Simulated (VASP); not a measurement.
Input of a VASP 6.6.1 run:

Contents of INCAR:

```
SYSTEM = Co
PREC     = Accurate       ! precision mode
ENCUT    = 520            ! plane-wave cutoff, eV
EDIFF    = 1E-8           ! SCF threshold, eV
ISMEAR   = -1             ! smearing method
SIGMA    = 0.02           ! smearing width, eV
LREAL    = .False.        ! projectors in reciprocal space
LASPH    = .True.         ! aspherical terms in the spheres
NELM     = 150            ! most SCF steps
ALGO     = Normal         ! electronic algorithm
ISIF     = 2              ! what is computed and relaxed
LWAVE    = .False.        ! write WAVECAR
LCHARG   = .False.        ! write CHGCAR
ISPIN    = 2              ! spin polarisation
MAGMOM   = 2 2            ! initial moments
LORBIT   = 11             ! projections on sites
LMAXMIX  = 4              ! l up to which the mixer works
GGA      = PE             ! functional
LEFG     = .True.       
NBANDS   = 20             ! bands
```

File KPOINTS:

```
regular mesh
0
Gamma
  20 20 11
  0 0 0
```

File POSCAR:

```
Co
1.0
    2.5054000000      0.0000000000      0.0000000000
   -1.2527000000      2.1697400466      0.0000000000
    0.0000000000      0.0000000000      4.0893000000
Co
2
Direct
    0.3333333333      0.6666666667      0.2500000000
    0.6666666667      0.3333333333      0.7500000000
```

Potentials or basis: VASP PAW PBE potentials, release 64 (Co).

Run with:

```bash
$ cat potpaw_PBE.64/Co/POTCAR > POTCAR
$ mpirun -np 1 vasp_std > vasp.out
```

Predict the site moments.

Co +1.64 μB.

Predict the net moment.

3.23 μB per cell.

What does it give for the pressure?

-5.4 GPa.

Electric field gradients, principal values (V/Å²):
```csv
atom,least,middle,greatest (by size)
1 Co,0.295,0.298,-0.593
2 Co,0.295,0.298,-0.593
```

Caveat: the cell stands under tension; without QUAD_EFG the Cq values of the log hold for a quadrupole moment of 1 mb, not for the nuclei.

Cost: the VASP run behind this (2 atoms in its input) took 3.7 min on one MPI rank of Intel Xeon Platinum 8488C (Sapphire Rapids). The host was shared, so the time is rough.
